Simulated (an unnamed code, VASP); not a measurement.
## One calculation of SnSe2, two programs

```xyz
3
Lattice="3.8717 0.0000 0.0000 -1.9358 3.3530 0.0000 0.0000 0.0000 6.5528" Properties=species:S:1:pos:R:3 pbc="T T T"
Sn    0.0000    0.0000    0.0000
Se    1.9358    1.1177    4.9600
Se    0.0000    2.2353    1.5928
```

Change from the starting cell: strain along c alone, the other axes held, atoms relaxed: -6.0 %.

Alike in both runs: functional PBE; k mesh 12 × 12 × 4; occupations gaussian, width 0.02 eV; no spin polarisation.

The unnamed code relaxed the structure, and its values are those at the end. VASP's run is a single point on that final structure, the one shown.

|  | VASP | unnamed code |
| --- | --- | --- |
| version | VASP 6.6.1 | unnamed code |
| potentials or method | VASP PAW PBE potentials, release 64 (Sn_d, Se) | scalar-relativistic, plane waves, PAW |
| plane-wave cutoff (eV) | 520 | 420 |
| valence electrons in the cell | 26 | 46 |

```csv
,VASP,unnamed code,unnamed code less VASP
gap on the k mesh at the Fermi level (eV),0.70,0.70,+0.002
least direct gap on the mesh (eV),1.12,1.12,+0.003
pressure (GPa),0.3,0.3,-0.06
rms of the force components (eV/Å),0.007,0.001,-0.0057
```

VASP's potentials hold 26 valence electrons a cell and the unnamed code's 46, so a difference there can come from the potentials and not from the codes. The unnamed code's warnings: stress scf threshold loose.

Time and hardware:

- unnamed code: 24 s of wall time on 1 thread of an Intel Xeon Platinum 8488C (Sapphire Rapids), started by `dft run input.yaml --threads 1 --pin off --max-ram 2560MiB --backend cpu --events-out ev --progress --plain --runs-dir out`.

Each run was timed once on a host shared with other jobs, which can slow it. The unnamed code's time covers its whole relaxation, of 4 steps. The unnamed code was a development build. These times show the scale of the cost.
